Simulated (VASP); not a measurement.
**PtSeO: single point with r2SCAN**

System: PtSeO, a slab with vacuum.

```xyz
3
Lattice="3.2660 0.0000 0.0000 -1.6330 2.8285 0.0000 0.0000 0.0000 29.2964" Properties=species:S:1:pos:R:3 pbc="T T T"
Pt    0.0000    0.0000    9.1400
O     0.0000    1.8856   10.1696
Se    1.6330    0.9428    7.6904
```

This cell differs from its parent crystal: strain -5.0%.

```
Program                : VASP 6.6.1
Task                   : single point
Functional             : r2SCAN
Potentials or basis    : VASP PAW PBE potentials, release 64 (Pt, O, Se)
Cutoff                 : 520 eV
k mesh                 : 12 × 12 × 1
Occupations            : gaussian, width 0.01 eV
Spin                   : no spin polarisation
Dipole correction      : yes
Further INCAR settings : ALGO = Normal; EDIFF = 1e-06; NBANDS = 18
```

The largest force is 0.072 eV/Å and the band gap on the k mesh is 0.84 eV (least direct gap 1.26 eV).

Forces in eV/Å, atoms in the order of the input:
```
Pt   0.000  0.000 -0.006
O    0.000  0.000  0.072
Se   0.000  0.000 -0.066
```

Levels at points of the mesh, in eV from the valence-band top:
```tsv
k point	band 8	band 9	band 10	band 11	band 12	band 13	band 14	band 15
(0.00, 0.00, 0.00)	-2.70	-0.67	-0.67	-0.58	3.46	3.46	4.37	5.17
(0.50, 0.00, 0.00)	-2.60	-1.77	-1.67	-1.35	2.67	2.96	5.41	7.22
```

Run time: 14 min on 1 thread of Intel Xeon 8259CL (shared host), peak memory 0.47 GiB.

Caveat: the cell differs from its parent crystal (strain -5.0%); the PAW data sets were made with another functional, which shifts forces and pressure a little; spin-orbit coupling is left out, which moves the levels of the heavy elements.
